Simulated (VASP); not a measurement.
# ZnSe (Imm2) in VASP: single point with PBE

Aim: the single point of ZnSe with PBE.

All numbers are computed with VASP 6.6.1; they aren't measurements. Logs are shortened: lines on timing, memory, paths and dates and some standing lists are left out, and cuts for length are marked.

## 1. The cell of the first run

Symmetry: Imm2, No. 44, orthorhombic system. The conventional cell has a = 4.030 Å, b = 4.071 Å, c = 5.699 Å, α = 90.00°, β = 90.00°, γ = 90.00°. Within 3.3 Å of Zn (site symmetry mm2) lie 4 Se at 2.47 to 2.48 Å. Within 3.3 Å of Se (site symmetry mm2) lie 4 Zn at 2.47 to 2.48 Å.

## 2. Single point, PBE

File INCAR:

```
SYSTEM = ZnSe
PREC     = Accurate       ! precision mode
ENCUT    = 500            ! plane-wave cutoff, eV
EDIFF    = 1E-6           ! SCF threshold, eV
ISMEAR   = 0              ! smearing method
SIGMA    = 0.01           ! smearing width, eV
LREAL    = .FALSE.        ! projectors in reciprocal space
LASPH    = .TRUE.         ! aspherical terms in the spheres
NELM     = 120            ! most SCF steps
ALGO     = Normal         ! electronic algorithm
ISIF     = 2              ! what is computed and relaxed
LWAVE    = .FALSE.        ! write WAVECAR
LCHARG   = .FALSE.        ! write CHGCAR
GGA      = PE             ! functional
NBANDS   = 26             ! bands
GGA_COMPAT= .FALSE.
```

File KPOINTS:

```
regular mesh
0
G
  4 4 4
  0 0 0
```

File POSCAR:

```
ZnSe
1.0
    4.0295235982      0.0000000000      0.0000000000
    0.0000000000      5.6986069225      0.0000000000
    0.0000000000      0.0000000000      4.0712822611
Zn Se
2 2
Direct
    0.0000000000      0.0008608556      0.0000000000
    0.5000000000      0.5008608556      0.5000000000
    0.0000000000      0.2491391444      0.5000000000
    0.5000000000      0.7491391444      0.0000000000
```

Potentials or basis: VASP PAW PBE potentials, release 64 (Zn, Se).

Started as:

```
$ cat potpaw_PBE.64/Zn/POTCAR potpaw_PBE.64/Se/POTCAR > POTCAR
$ mpirun -np 1 vasp_std > vasp.out
```

OUTCAR:

```text
SYSTEM = ZnSe
   PREC = Accurate
   ENCUT = 500
   EDIFF = 1E-6
   ISMEAR = 0
   LREAL = .FALSE.
   LASPH = .TRUE.
   NELM = 120
   ISIF = 2
   GGA = PE

 ion  position               nearest neighbor table
   1  0.000  0.001  0.000-   4 2.47   4 2.47   3 2.48   3 2.48
   2  0.500  0.501  0.500-   3 2.47   3 2.47   4 2.48   4 2.48
   3  0.000  0.249  0.500-   2 2.47   2 2.47   1 2.48   1 2.48
   4  0.500  0.749  0.000-   1 2.47   1 2.47   2 2.48   2 2.48

  LATTYP: Found a simple orthorhombic cell.
 ALAT       =     4.0295235982
 B/A-ratio  =     1.0103631762
 C/A-ratio  =     1.4142135624

  Lattice vectors:

 A1 = (  -4.0295235982,   0.0000000000,   0.0000000000)
 A2 = (   0.0000000000,   0.0000000000,   4.0712822611)
 A3 = (   0.0000000000,   5.6986069225,   0.0000000000)

Analysis of symmetry for initial positions (statically):
=====================================================================
 Subroutine PRICEL returns following result:

  LATTYP: Found a body centered orthorhombic cell.
 ALAT       =     4.0295235982
 B/A-ratio  =     1.0103631762
 C/A-ratio  =     1.4142135624

  Lattice vectors:

 A1 = (   2.0147617991,   2.8493034612,   2.0356411306)
 A2 = (  -2.0147617991,   2.8493034612,  -2.0356411306)
 A3 = (  -2.0147617991,  -2.8493034612,   2.0356411306)

   2 primitive cells build up your supercell.

 Routine SETGRP: Setting up the symmetry group for a
 simple orthorhombic supercell.

 Subroutine GETGRP returns: Found  4 space group operations
 (whereof  4 operations were pure point group operations)
 out of a pool of  8 trial point group operations.

The static configuration has the point symmetry C_2v.

Analysis of symmetry for dynamics (positions and initial velocities):
=====================================================================
 Subroutine PRICEL returns following result:

  LATTYP: Found a body centered orthorhombic cell.
 ALAT       =     4.0295235982
 B/A-ratio  =     1.0103631762
 C/A-ratio  =     1.4142135624

  Lattice vectors:

 A1 = (   2.0147617991,   2.8493034612,   2.0356411306)
 A2 = (  -2.0147617991,   2.8493034612,  -2.0356411306)
 A3 = (  -2.0147617991,  -2.8493034612,   2.0356411306)

   2 primitive cells build up your supercell.

 Routine SETGRP: Setting up the symmetry group for a
 simple orthorhombic supercell.

 Subroutine GETGRP returns: Found  4 space group operations
 (whereof  4 operations were pure point group operations)
 out of a pool of  8 trial point group operations.

The dynamic configuration has the point symmetry C_2v.

 Subroutine INISYM returns: Found  4 space group operations
 (whereof  4 operations are pure point group operations),
 and found     2 'primitive' translations

----------------------------------------------------------------------------------------

                                     Primitive cell

  volume of cell :      46.7438

  direct lattice vectors                    reciprocal lattice vectors
     2.014761799  2.849303461  2.035641131    -0.000000000  0.175481484  0.245622862
    -2.014761799  2.849303461 -2.035641131    -0.248168295  0.175481484  0.000000000
    -2.014761799 -2.849303461  2.035641131    -0.248168295  0.000000000  0.245622862

  length of vectors
     4.040003729  4.040003729  4.040003729     0.301868086  0.303942846  0.349167714

  position of ions in fractional coordinates (direct lattice)
     0.000860856  0.000860856  0.000000000
     0.749139144  0.249139144  0.500000000

  ion indices of the primitive-cell ions
   primitive index   ion index
                 1           1
                 2           3

----------------------------------------------------------------------------------------

 KPOINTS: regular mesh

Automatic generation of k-mesh.
 Grid dimensions read from file:
 generate k-points for:    4    4    4

 Generating k-lattice:

  Cartesian coordinates                     Fractional coordinates (reciprocal lattice)
     0.062042074  0.000000000  0.000000000     0.250000000  0.000000000  0.000000000
     0.000000000  0.043870371  0.000000000     0.000000000  0.250000000  0.000000000
     0.000000000  0.000000000  0.061405715     0.000000000  0.000000000  0.250000000

  Length of vectors
     0.062042074  0.043870371  0.061405715

  Shift w.r.t. Gamma in fractional coordinates (k-lattice)
     0.000000000  0.000000000  0.000000000

 Subroutine IBZKPT returns following result:
 ===========================================

 Found     27 irreducible k-points:

 Following reciprocal coordinates:
            Coordinates               Weight
  0.000000  0.000000  0.000000      1.000000
  0.250000  0.000000  0.000000      2.000000
  0.500000  0.000000  0.000000      1.000000
  0.000000  0.250000  0.000000      2.000000
  0.250000  0.250000  0.000000      4.000000
  0.500000  0.250000  0.000000      2.000000
[... 16 lines left out ...]
  0.250000  0.250000  0.500000      4.000000
  0.500000  0.250000  0.500000      2.000000
 [... further k-points ...]
   k-points           NKPTS =     27   k-points in BZ     NKDIM =     27   number of bands    NBANDS=     26
   number of dos      NEDOS =    301   number of ions     NIONS =      4
   total plane-waves  NPLWV =  37800
   dimension x,y,z NGX =    30 NGY =   42 NGZ =   30
   dimension x,y,z NGXF=    60 NGYF=   84 NGZF=   60
   ions per type =               2   2
   NGX,Y,Z   is equivalent  to a cutoff of  12.38, 12.25, 12.25 a.u.
   NGXF,Y,Z  is equivalent  to a cutoff of  24.75, 24.51, 24.50 a.u.
 SYSTEM =  ZnSe
   PREC   = accura    normal or accurate (medium, high low for compatibility)
   ISTART =      0    job   : 0-new  1-cont  2-samecut
   ICHARG =      2    charge: 1-file 2-atom 10-const
   ISPIN  =      1    spin polarized calculation?
   LNONCOLLINEAR =      F non collinear calculations
   LSORBIT =      F    spin-orbit coupling
   LASPH  =      T    aspherical Exc in radial PAW
   ENCUT  =  500.0 eV  36.75 Ry    6.06 a.u.   7.35 10.39  7.42*2*pi/ulx,y,z
   NELM   =    120;   NELMIN=  2; NELMDL= -5     # of ELM steps
   EDIFF  = 0.1E-05   stopping-criterion for ELM
   LREAL  =      F    real-space projection
   EDIFFG = 0.1E-04   stopping-criterion for IOM
   NSW    =      0    number of steps for IOM
   IBRION =     -1    ionic relax: 0-MD 1-quasi-New 2-CG
   NFREE  =      0    steps in history (QN), initial steepest desc. (CG)
   ISIF   =      2    stress and relaxation
   ISYM   =      2    0-nonsym 1-usesym 2-fastsym
   POTIM  = 0.5000    time-step for ionic-motion
   TEBEG  =    0.0;   TEEND  =   0.0 temperature during run
   PSTRESS=    0.0 pullay stress
   NELECT =      36.0000    total number of electrons
   NUPDOWN=      -1.0000    fix difference up-down
   EMIN   =  10.00;   EMAX   =-10.00  energy-range for DOS
   EFERMI =   0.00;   METHOD = LEGACY
   ISMEAR =     0;   SIGMA  =   0.01  broadening in eV -4-tet -1-fermi 0-gaus
   EFERMI_NEDOS =   21; number of points for ismear=-14 and -15
   IALGO  =     38    algorithm
   IMIX   =      4    mixing-type and parameters
     AMIX     =   0.40;   BMIX     =  1.00
     AMIX_MAG =   1.60;   BMIX_MAG =  1.00
  volume/ion in A,a.u.               =      23.37       157.72
  Fermi-wavevector in a.u.,A,eV,Ry     =   1.191035  2.250729 19.300734  1.418564
  Thomas-Fermi vector in A             =   2.327106
   LORBIT       =      0    0 simple, 1 ext, 2 COOP (PROOUT), +10 PAW based schemes
   GGA     = PE    functional components
   LHFCALC =     F    Hartree Fock is set to
   AEXX    =    0.0000 exact exchange contribution
   IVDW    =     0    specifies the selected vdW correction
   LEPSILON=     F    determine dielectric tensor
   LRPA    =     F    only Hartree local field effects (RPA)
 non-spin polarized calculation
 Gauss-broadening in eV      SIGMA  =   0.01
  energy-cutoff  :      500.00
  volume of cell :       93.49
 maximum number of plane-waves:      2405
 NGX is ok and might be reduce to    30
   NGX = 15   NGY = 21   NGZ = 15

 number of electron      36.0000025 magnetization

 Free energy of the ion-electron system (eV)
  ---------------------------------------------------
  ext. energy  EPLUGINS =         0.00000000
  ---------------------------------------------------
  free energy    TOTEN  =       -12.01875585 eV

  energy without entropy =      -12.01875585  energy(sigma->0) =      -12.01875585

 E-fermi :   1.4714     XC(G=0):  -9.1957

 val. band max:        1.4216410349   @ k =   0.0000   0.0000   0.0000
 cond. band min:       2.5764487223   @ k =   0.0000   0.0000   0.0000
 fundamental gap:      1.1548076874
 Fermi energy:         1.4714425168

 k-point     1 :       0.0000    0.0000    0.0000
  band No.  band energies     occupation
      1     -11.6914      2.00000
      2     -10.6882      2.00000
      3      -5.0669      2.00000
      4      -5.0632      2.00000
      5      -5.0619      2.00000
      6      -5.0203      2.00000
[... 18 lines left out ...]
     25      11.2197      0.00000
     26      11.9764      0.00000

 k-point     2 :       0.2500    0.0000    0.0000
  band No.  band energies     occupation
      1     -11.4458      2.00000
      2     -10.7053      2.00000
      3      -5.0397      2.00000
      4      -5.0335      2.00000
      5      -5.0137      2.00000
      6      -4.9758      2.00000
[... 18 lines left out ...]
     25      10.3618      0.00000
     26      10.5533      0.00000

 k-point     3 :       0.5000    0.0000    0.0000
  band No.  band energies     occupation
      1     -10.9556      2.00000
      2     -10.9556      2.00000
      3      -4.9690      2.00000
      4      -4.9690      2.00000
      5      -4.9553      2.00000
      6      -4.9553      2.00000
[... 572 lines left out ...]
 k-point    23 :       0.2500    0.2500    0.5000
  band No.  band energies     occupation
      1     -10.8330      2.00000
      2     -10.8330      2.00000
      3      -4.9802      2.00000
      4      -4.9802      2.00000
      5      -4.9043      2.00000
      6      -4.9043      2.00000
[... 18 lines left out ...]
     25       9.7001      0.00000
     26       9.7001      0.00000

 k-point    24 :       0.5000    0.2500    0.5000
  band No.  band energies     occupation
      1     -10.6933      2.00000
      2     -10.6933      2.00000
      3      -4.9810      2.00000
      4      -4.9810      2.00000
      5      -4.8507      2.00000
      6      -4.8507      2.00000
[... 18 lines left out ...]
     25      10.6075      0.00000
     26      10.6075      0.00000

 [... further k-points ...]

------------------------ aborting loop because EDIFF is reached ----------------------------------------

  FORCE on cell =-STRESS in cart. coord.  units (eV):
  Direction    XX          YY          ZZ          XY          YZ          ZX
  --------------------------------------------------------------------------------------
  -------------------------------------------------------------------------------------
  Total        0.6950330      0.3497985      0.2361789      0.0000000      0.0000000      0.0000000
  in kB       11.9113877      5.9948021      4.0476036      0.0000000      0.0000000      0.0000000
  external PRESSURE =       7.3179311 kB  Pullay stress =       0.0000000 kB

 VOLUME and BASIS-vectors are now :
 -----------------------------------------------------------------------------
  energy-cutoff  :      500.00
  volume of cell :       93.49
      direct lattice vectors                 reciprocal lattice vectors
     4.029523598  0.000000000  0.000000000     0.248168295  0.000000000  0.000000000
     0.000000000  5.698606922  0.000000000     0.000000000  0.175481484  0.000000000
     0.000000000  0.000000000  4.071282261     0.000000000  0.000000000  0.245622862

 POSITION                                       TOTAL-FORCE (eV/Angst)
 -----------------------------------------------------------------------------------
      0.00000      0.00491      0.00000         0.000000      0.000233     -0.000000
      2.01476      2.85421      2.03564         0.000000      0.000233     -0.000000
      0.00000      1.41975      2.03564         0.000000     -0.000233      0.000000
      2.01476      4.26905      0.00000         0.000000     -0.000233      0.000000
 -----------------------------------------------------------------------------------
    total drift:                                0.000000      0.000136      0.000015

  FREE ENERGIE OF THE ION-ELECTRON SYSTEM (eV)
  ---------------------------------------------------
  free  energy   TOTEN  =       -12.0187558504 eV

  energy  without entropy=      -12.0187558504  energy(sigma->0) =      -12.01875585
```

It took 34 s on 1 thread of Intel Xeon 8481C, shared host; peak memory 0.21 GiB.

Results:

* Free energy: -12.0188 eV
* Pressure: 0.7 GPa
* Band gap on the k mesh: 1.15 eV

Stress tensor (GPa, compression positive):
```
1.19 0.00 0.00
0.00 0.60 0.00
0.00 0.00 0.40
```
